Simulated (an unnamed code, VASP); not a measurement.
## Two plane-wave programs on Pt

```
Pt
1.0
    -1.63175    1.63175    1.63175
     1.63175   -1.63175    1.63175
     1.63175    1.63175   -1.63175
Pt
1
Direct
  0.00000 0.00000 0.00000
```

Change from the starting cell: strain +0.030 along x and y, +0.030 along z, atoms carried along.

Alike in both runs: task single point; functional PBEsol; k mesh 22 × 22 × 22; occupations gaussian, width 0.15 eV; no spin polarisation.

|  | VASP | unnamed code |
| --- | --- | --- |
| version | VASP 6.6.1 | unnamed code |
| potentials or method | VASP PAW PBE potentials, release 64 (Pt) | scalar-relativistic, plane waves, PAW |
| plane-wave cutoff (eV) | 520 | 420 |
| valence electrons in the cell | 10 | 18 |

|  | VASP | unnamed code | unnamed code less VASP |
| --- | --- | --- | --- |
| gap on the k mesh at the Fermi level (eV) | none | none | - |
| pressure (GPa) | -25.9 | -25.6 | +0.26 |

VASP's potentials were made for PBE, not for PBEsol. A gap of «none» marks a metal or a gap that the smearing closes. With one functional, cell and mesh, what is left measures potentials, basis and numerics. VASP's potentials hold 10 valence electrons a cell and the unnamed code's 18, so a difference there can come from the potentials and not from the codes.

Spin-orbit coupling is off throughout.

Time and hardware:

|  | VASP | unnamed code |
| --- | --- | --- |
| wall time | not given | 3.7 s |
| run on | 1 core | 1 thread |
| processor | AMD EPYC 9R45 (Zen 5) | Intel Xeon Platinum 8259CL (Skylake/Cascade Lake) |
| launch command | `mpirun -np 1 vasp_std > vasp.out` | `dft run input.yaml --threads 1 --pin off --max-ram 2560MiB --backend cpu --events-out ev --progress --plain --runs-dir out` |

Each time is that of a single run on a shared host, so it is rough. A run may also have computed things that aren't shown. The unnamed code was a development build.
